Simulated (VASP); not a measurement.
# YbI3 (Fm-3m) in VASP: further runs

The runs below take YbI3 through single point, with PBE.

Everything below comes from runs of VASP 6.6.1. Logs are shortened: lines on timing, memory, paths and dates and some standing lists are left out, and cuts for length are marked.

## 1. The cell of the first run

It takes space group Fm-3m (No. 225, cubic). Conventional cell: a = 8.391 Å, b = 8.391 Å, c = 8.391 Å, α = 90.00°, β = 90.00°, γ = 90.00°. Yb (site symmetry m-3m) has 14 I at 3.63 to 4.20 Å within 4.8 Å. Within 4.8 Å of I (site symmetry m-3m) lie 8 I at 3.63 Å and 6 Yb at 4.20 Å. I (site symmetry -43m) has 4 Yb at 3.63 Å and 10 I at 3.63 to 4.20 Å within 4.8 Å.

## 2. Single point, PBE, collinear spin (36.93 Å³/atom)

File INCAR:

```
PREC = Accurate
ENCUT = 520
EDIFF = 1E-7
ISMEAR = 0
SIGMA = 0.05
LREAL = False
LASPH = True
NELM = 150
ALGO = Normal
ISIF = 2
LWAVE = False
LCHARG = False
ISPIN = 2
MAGMOM = 0.05 0 0 0
LORBIT = 11
LMAXMIX = 6
GGA = PE
NBANDS = 34
```

File KPOINTS:

```
regular mesh
0
Gamma
  8 8 8
```

File POSCAR:

```
YbI3
1.0
    0.0000000000      4.1956529363      4.1956529363
    4.1956529363      0.0000000000      4.1956529363
    4.1956529363      4.1956529363      0.0000000000
Yb I
1 3
Direct
    0.0000000000      0.0000000000      0.0000000000
    0.5000000000      0.5000000000      0.5000000000
    0.2500000000      0.2500000000      0.2500000000
    0.7500000000      0.7500000000      0.7500000000
```

Potentials or basis: VASP PAW PBE potentials, release 64 (Yb, I).

On the command line:

```sh
$ cat potpaw_PBE.64/Yb/POTCAR potpaw_PBE.64/I/POTCAR > POTCAR
$ mpirun -np 1 vasp_std > vasp.out
```

OUTCAR:

```text
PREC = Accurate
   ENCUT = 520
   EDIFF = 1E-7
   ISMEAR = 0
   LREAL = False
   LASPH = True
   NELM = 150
   ISIF = 2
   ISPIN = 2
   LORBIT = 11
   GGA = PE

 ion  position               nearest neighbor table
   1  0.000  0.000  0.000-   4 3.63   4 3.63   4 3.63   3 3.63   4 3.63   3 3.63   3 3.63   3 3.63

   2  0.500  0.500  0.500-
   3  0.250  0.250  0.250-   1 3.63   1 3.63   1 3.63   1 3.63
   4  0.750  0.750  0.750-   1 3.63   1 3.63   1 3.63   1 3.63

  LATTYP: Found a face centered cubic cell.
 ALAT       =     8.3913058726

  Lattice vectors:

 A1 = (   0.0000000000,   4.1956529363,   4.1956529363)
 A2 = (   4.1956529363,   0.0000000000,   4.1956529363)
 A3 = (   4.1956529363,   4.1956529363,   0.0000000000)

Analysis of symmetry for initial positions (statically):
=====================================================================
 Subroutine PRICEL returns:
 Original cell was already a primitive cell.

 Routine SETGRP: Setting up the symmetry group for a
 face centered cubic supercell.

 Subroutine GETGRP returns: Found 48 space group operations
 (whereof 48 operations were pure point group operations)
 out of a pool of 48 trial point group operations.

The static configuration has the point symmetry O_h .

Analysis of symmetry for dynamics (positions and initial velocities):
=====================================================================
 Subroutine PRICEL returns:
 Original cell was already a primitive cell.

 Routine SETGRP: Setting up the symmetry group for a
 face centered cubic supercell.

 Subroutine GETGRP returns: Found 48 space group operations
 (whereof 48 operations were pure point group operations)
 out of a pool of 48 trial point group operations.

The dynamic configuration has the point symmetry O_h .

Analysis of structural, dynamic, and magnetic symmetry:
=====================================================================
 Subroutine PRICEL returns:
 Original cell was already a primitive cell.

 Routine SETGRP: Setting up the symmetry group for a
 face centered cubic supercell.

 Subroutine GETGRP returns: Found 48 space group operations
 (whereof 48 operations were pure point group operations)
 out of a pool of 48 trial point group operations.

The overall configuration has the point symmetry O_h .

 Subroutine INISYM returns: Found 48 space group operations
 (whereof 48 operations are pure point group operations),
 and found     1 'primitive' translations

----------------------------------------------------------------------------------------

                                     Primitive cell

  volume of cell :     147.7164

  direct lattice vectors                    reciprocal lattice vectors
     0.000000000  4.195652936  4.195652936    -0.119170963  0.119170963  0.119170963
     4.195652936  0.000000000  4.195652936     0.119170963 -0.119170963  0.119170963
     4.195652936  4.195652936  0.000000000     0.119170963  0.119170963 -0.119170963

  length of vectors
     5.933549286  5.933549286  5.933549286     0.206410162  0.206410162  0.206410162

  position of ions in fractional coordinates (direct lattice)
     0.000000000  0.000000000  0.000000000
     0.500000000  0.500000000  0.500000000
     0.250000000  0.250000000  0.250000000
     0.750000000  0.750000000  0.750000000

  ion indices of the primitive-cell ions
   primitive index   ion index
                 1           1
                 2           2
                 3           3
                 4           4

----------------------------------------------------------------------------------------

 KPOINTS: regular mesh

Automatic generation of k-mesh.
 Grid dimensions read from file:
 generate k-points for:    8    8    8

 Generating k-lattice:

  Cartesian coordinates                     Fractional coordinates (reciprocal lattice)
    -0.014896370  0.014896370  0.014896370     0.125000000  0.000000000  0.000000000
     0.014896370 -0.014896370  0.014896370     0.000000000  0.125000000  0.000000000
     0.014896370  0.014896370 -0.014896370     0.000000000  0.000000000  0.125000000

  Length of vectors
     0.025801270  0.025801270  0.025801270

  Shift w.r.t. Gamma in fractional coordinates (k-lattice)
     0.000000000  0.000000000  0.000000000

 Subroutine IBZKPT returns following result:
 ===========================================

 Found     29 irreducible k-points:

 Following reciprocal coordinates:
            Coordinates               Weight
  0.000000  0.000000  0.000000      1.000000
  0.125000  0.000000  0.000000      8.000000
  0.250000  0.000000  0.000000      8.000000
  0.375000  0.000000  0.000000      8.000000
  0.500000  0.000000  0.000000      4.000000
  0.125000  0.125000  0.000000      6.000000
[... 16 lines left out ...]
  0.500000  0.250000  0.125000     48.000000
 -0.375000  0.250000  0.125000     24.000000
 [... further k-points ...]
   k-points           NKPTS =     29   k-points in BZ     NKDIM =     29   number of bands    NBANDS=     34
   number of dos      NEDOS =    301   number of ions     NIONS =      4
   total plane-waves  NPLWV = 110592
   dimension x,y,z NGX =    48 NGY =   48 NGZ =   48
   dimension x,y,z NGXF=    96 NGYF=   96 NGZF=   96
   ions per type =               1   3
   NGX,Y,Z   is equivalent  to a cutoff of  13.45, 13.45, 13.45 a.u.
   NGXF,Y,Z  is equivalent  to a cutoff of  26.90, 26.90, 26.90 a.u.
 SYSTEM =  unknown system
   PREC   = accura    normal or accurate (medium, high low for compatibility)
   ISTART =      0    job   : 0-new  1-cont  2-samecut
   ICHARG =      2    charge: 1-file 2-atom 10-const
   ISPIN  =      2    spin polarized calculation?
   LNONCOLLINEAR =      F non collinear calculations
   LSORBIT =      F    spin-orbit coupling
   LASPH  =      T    aspherical Exc in radial PAW
   ENCUT  =  520.0 eV  38.22 Ry    6.18 a.u.  11.03 11.03 11.03*2*pi/ulx,y,z
   NELM   =    150;   NELMIN=  2; NELMDL= -5     # of ELM steps
   EDIFF  = 0.1E-06   stopping-criterion for ELM
   LREAL  =      F    real-space projection
   EDIFFG = 0.1E-05   stopping-criterion for IOM
   NSW    =      0    number of steps for IOM
   IBRION =     -1    ionic relax: 0-MD 1-quasi-New 2-CG
   NFREE  =      0    steps in history (QN), initial steepest desc. (CG)
   ISIF   =      2    stress and relaxation
   ISYM   =      2    0-nonsym 1-usesym 2-fastsym
   POTIM  = 0.5000    time-step for ionic-motion
   TEBEG  =    0.0;   TEEND  =   0.0 temperature during run
   PSTRESS=    0.0 pullay stress
   NELECT =      45.0000    total number of electrons
   NUPDOWN=      -1.0000    fix difference up-down
   EMIN   =  10.00;   EMAX   =-10.00  energy-range for DOS
   EFERMI =   0.00;   METHOD = LEGACY
   ISMEAR =     0;   SIGMA  =   0.05  broadening in eV -4-tet -1-fermi 0-gaus
   EFERMI_NEDOS =   21; number of points for ismear=-14 and -15
   IALGO  =     38    algorithm
   IMIX   =      4    mixing-type and parameters
     AMIX     =   0.40;   BMIX     =  1.00
     AMIX_MAG =   1.60;   BMIX_MAG =  1.00
  volume/ion in A,a.u.               =      36.93       249.21
  Fermi-wavevector in a.u.,A,eV,Ry     =   1.101546  2.081621 16.509369  1.213404
  Thomas-Fermi vector in A             =   2.237975
   LORBIT       =     11    0 simple, 1 ext, 2 COOP (PROOUT), +10 PAW based schemes
   GGA     = PE    functional components
   LHFCALC =     F    Hartree Fock is set to
   AEXX    =    0.0000 exact exchange contribution
   IVDW    =     0    specifies the selected vdW correction
   LEPSILON=     F    determine dielectric tensor
   LRPA    =     F    only Hartree local field effects (RPA)
 spin polarized calculation
 Gauss-broadening in eV      SIGMA  =   0.05
  energy-cutoff  :      520.00
  volume of cell :      147.72
 maximum number of plane-waves:      3996
 NGX is ok and might be reduce to    48

 number of electron      44.9999997 magnetization       0.0103407

 number of electron      44.9999997 magnetization      -0.0772598

 Free energy of the ion-electron system (eV)
  ---------------------------------------------------
  ext. energy  EPLUGINS =         0.00000000
  ---------------------------------------------------
  free energy    TOTEN  =       -10.77126843 eV

  energy without entropy =      -10.76236454  energy(sigma->0) =      -10.76681649

 E-fermi :   3.2985     XC(G=0):  -8.8913

 val. band max:        3.2953298787   @ k =   0.5000   0.3750   0.0000
 cond. band min:       3.2991459458   @ k =  -0.3750   0.3750   0.0000
 fundamental gap:      0.0038160671
 Fermi energy:         3.2985409406

 spin component 1

 k-point     1 :       0.0000    0.0000    0.0000
  band No.  band energies     occupation
      1     -48.5543      1.00000
      2     -20.8689      1.00000
      3     -20.8689      1.00000
      4     -20.8689      1.00000
      5      -9.4044      1.00000
      6      -8.2687      1.00000
[... 26 lines left out ...]
     33      11.1136      0.00000
     34      11.1136      0.00000
[... 820 lines left out ...]
      4     -20.8693      1.00000
      5      -8.7540      1.00000
      6      -8.6080      1.00000
[... 26 lines left out ...]
     33      10.9648      0.00000
     34      11.0300      0.00000

 [... further k-points ...]

 spin component 2

 k-point     1 :       0.0000    0.0000    0.0000
  band No.  band energies     occupation
      1     -48.5735      1.00000
      2     -20.8818      1.00000
      3     -20.8818      1.00000
      4     -20.8818      1.00000
      5      -9.4113      1.00000
      6      -8.2738      1.00000
[... 26 lines left out ...]
     33      11.1106      0.00000
     34      11.1106      0.00000
[... 820 lines left out ...]
      4     -20.8822      1.00000
      5      -8.7609      1.00000
      6      -8.6130      1.00000
[... 26 lines left out ...]
     33      10.9611      0.00000
     34      11.0264      0.00000

 [... further k-points ...]
[... 5 lines left out ...]
  --------------------------------------------------------------------------------------
  -------------------------------------------------------------------------------------
  Total       -1.7647015     -1.7647015     -1.7647015      0.0000000     -0.0000000      0.0000000
  in kB      -19.1404950    -19.1404950    -19.1404950      0.0000000     -0.0000000      0.0000000
  external PRESSURE =     -19.1404950 kB  Pullay stress =       0.0000000 kB

 VOLUME and BASIS-vectors are now :
 -----------------------------------------------------------------------------
  energy-cutoff  :      520.00
  volume of cell :      147.72
      direct lattice vectors                 reciprocal lattice vectors
     0.000000000  4.195652936  4.195652936    -0.119170963  0.119170963  0.119170963
     4.195652936  0.000000000  4.195652936     0.119170963 -0.119170963  0.119170963
     4.195652936  4.195652936  0.000000000     0.119170963  0.119170963 -0.119170963

 POSITION                                       TOTAL-FORCE (eV/Angst)
 -----------------------------------------------------------------------------------
      0.00000      0.00000      0.00000         0.000000      0.000000     -0.000000
      4.19565      4.19565      4.19565         0.000000      0.000000     -0.000000
      2.09783      2.09783      2.09783         0.000000      0.000000     -0.000000
      6.29348      6.29348      6.29348        -0.000000     -0.000000      0.000000
 -----------------------------------------------------------------------------------
    total drift:                               -0.000000     -0.000000     -0.000000

  FREE ENERGIE OF THE ION-ELECTRON SYSTEM (eV)
  ---------------------------------------------------
  free  energy   TOTEN  =       -10.7712684337 eV

  energy  without entropy=      -10.7623645387  energy(sigma->0) =      -10.76681649

 total charge

# of ion       s       p       d       f       tot
--------------------------------------------------
    1        2.081   5.933   0.159  13.657  21.830
    2        1.530   2.712   0.017   0.000   4.258
    3        1.520   2.726   0.018   0.000   4.264
    4        1.520   2.726   0.018   0.000   4.264
--------------------------------------------------
tot          6.651  14.097   0.212  13.657  34.617

 magnetization (x)

# of ion       s       p       d       f       tot
--------------------------------------------------
    1       -0.000   0.001  -0.000  -0.042  -0.042
    2       -0.000  -0.013  -0.000   0.000  -0.013
    3       -0.000  -0.005  -0.000   0.000  -0.005
    4       -0.000  -0.005  -0.000   0.000  -0.005
--------------------------------------------------
tot         -0.001  -0.022  -0.000  -0.042  -0.065
```

It took 28 min on 1 thread of Intel Xeon Platinum 8488C (Sapphire Rapids), shared host; peak memory 0.57 GiB.

What came out:

```yaml
Free_energy: -10.7713 eV
Pressure: -1.9 GPa
Net_moment: -0.08 μB per cell
Site_moments: Yb -0.04; I -0.01 μB
Valence_electrons_inside_the_program's_atomic_spheres: Yb 21.83; I 4.26
```

Caveat: spin-orbit coupling is left out, which moves the levels of the heavy elements.

## 3. Single point, PBE, collinear spin (37.96 Å³/atom)

This run uses another cell than the first one, of 37.96 Å³/atom.

File INCAR:

```
SYSTEM = YbI3
PREC = Accurate
ENCUT = 520
EDIFF = 1E-6
ISMEAR = 0
SIGMA = 0.05
LREAL = .FALSE.
LASPH = .TRUE.
NELM = 150
ALGO = Normal
ISIF = 2
LWAVE = .FALSE.
LCHARG = .FALSE.
ISPIN = 2
MAGMOM = 0.05 0 0 0
LORBIT = 11
LMAXMIX = 6
GGA = PE
NBANDS = 34
```

File KPOINTS:

```
Automatic mesh
0
G
  8 8 8
  0 0 0
```

File POSCAR:

```
YbI3
1.0
    0.0000000000      4.2345037851      4.2345037851
    4.2345037851      0.0000000000      4.2345037851
    4.2345037851      4.2345037851      0.0000000000
Yb I
1 3
Direct
    0.0000000000      0.0000000000      0.0000000000
    0.5000000000      0.5000000000      0.5000000000
    0.2500000000      0.2500000000      0.2500000000
    0.7500000000      0.7500000000      0.7500000000
```

Potentials or basis: VASP PAW PBE potentials, release 64 (Yb, I).

On the command line:

```sh
$ cat potpaw_PBE.64/Yb/POTCAR potpaw_PBE.64/I/POTCAR > POTCAR
$ mpirun -np 1 vasp_std > vasp.out
```

Wall time 37 min (1 thread of Intel Xeon Platinum 8488C (Sapphire Rapids), shared host); peak memory 0.56 GiB.

It converged, with:

```
Free energy                                           : -10.7229 eV
Pressure                                              : -1.0 GPa
Net moment                                            : -0.09 μB per cell
Site moments                                          : Yb -0.04; I -0.02, -0.01 (each value once) μB
Valence electrons inside the program's atomic spheres : Yb 21.82; I 4.25, 4.26 (each value once)
```

Levels at points of the mesh, in eV from the Fermi level:
Spin up:
```
           k point  band 21  band 22  band 23  band 24  band 25  band 26
(0.00, 0.00, 0.00)    -0.17    -0.17    -0.17     1.57     2.76     2.76
(0.50, 0.00, 0.00)    -0.20    -0.19    -0.15     2.98     3.98     4.14
(0.50, 0.50, 0.00)    -0.13     0.14     0.14     2.14     3.54     3.54
```
Spin down:
```csv
k point,band 21,band 22,band 23,band 24,band 25,band 26
"(0.00, 0.00, 0.00)",-0.21,-0.21,-0.21,1.57,2.76,2.76
"(0.50, 0.00, 0.00)",-0.23,-0.23,-0.16,2.98,3.98,4.14
"(0.50, 0.50, 0.00)",-0.20,0.12,0.12,2.14,3.54,3.54
```

Caveat: spin-orbit coupling is left out, which moves the levels of the heavy elements.

## 4. Single point, PBE

This run uses another cell than the first one, of 34.51 Å³/atom.

File INCAR:

```
SYSTEM = YbI3
  ALGO = Normal
  EDIFF = 1E-6
  ENCUT = 520
  GGA = PE
  ISIF = 2
  ISMEAR = 0
  LASPH = .TRUE.
  LCHARG = .FALSE.
  LREAL = .FALSE.
  LWAVE = .FALSE.
  NBANDS = 30
  NELM = 60
  PREC = Accurate
  SIGMA = 0.05
```

File KPOINTS:

```
k-points
0
G
  8 8 8
  0 0 0
```

File POSCAR:

```
YbI3
1.0
    0.0000000000      4.1020879136      4.1020879136
    4.1020879136      0.0000000000      4.1020879136
    4.1020879136      4.1020879136      0.0000000000
Yb I
1 3
Direct
    0.0000000000      0.0000000000      0.0000000000
    0.5000000000      0.5000000000      0.5000000000
    0.2500000000      0.2500000000      0.2500000000
    0.7500000000      0.7500000000      0.7500000000
```

On the command line:

```sh
$ cat potpaw_PBE.64/Yb/POTCAR potpaw_PBE.64/I/POTCAR > POTCAR
$ mpirun -np 1 vasp_std > vasp.out
```

Wall time 3.1 min (1 thread of Intel Xeon 6975P-C (Granite Rapids), shared host); peak memory 0.41 GiB.

The run converged. Its results:

| Quantity | Value |
| --- | --- |
| Free energy | -10.8263 eV |
| Pressure | 0.1 GPa |
| Band gap on the k mesh | zero (an odd number of electrons rules out a gap without spin polarisation) |

Levels at points of the mesh, in eV from the Fermi level:
```
           k point  band 21  band 22  band 23  band 24  band 25  band 26
(0.00, 0.00, 0.00)    -0.20    -0.20    -0.20     1.85     2.51     2.51
(0.50, 0.00, 0.00)    -0.23    -0.23    -0.16     3.21     4.13     4.24
(0.50, 0.50, 0.00)    -0.17     0.15     0.15     2.12     3.44     3.56
```

Caveat: spin-orbit coupling is left out, which moves the levels of the heavy elements; an odd number of electrons without spin polarisation forces a metal; a magnetic or distorted state may lie lower. Spin polarisation is off, so any magnetic state and its effect on volume and gap are missing.

## 5. Overview

| spin | cell | gap on the mesh (eV) | pressure (GPa) | moment (μB) |
| --- | --- | --- | --- | --- |
| collinear | a = 5.934 Å, angles 60.0°, 4 atoms | none | -1.9 | 0.08 |
| collinear | a = 5.988 Å, angles 60.0°, 4 atoms | none | -1.0 | 0.09 |
| off | a = 5.801 Å, angles 60.0°, 4 atoms | none | 0.1 | - |

Alike in all rows: task single point; level PBE; potentials or basis VASP PAW PBE potentials, release 64 (Yb, I); k mesh 8 × 8 × 8; cutoff (eV) 520; smearing gaussian 0.05 eV.

Caveats: spin-orbit coupling is left out, which moves the levels of the heavy elements; an odd number of electrons without spin polarisation forces a metal (at least some runs); a magnetic or distorted state may lie lower (at least some runs).

Absolute energies hang on the potentials; compare differences alone.
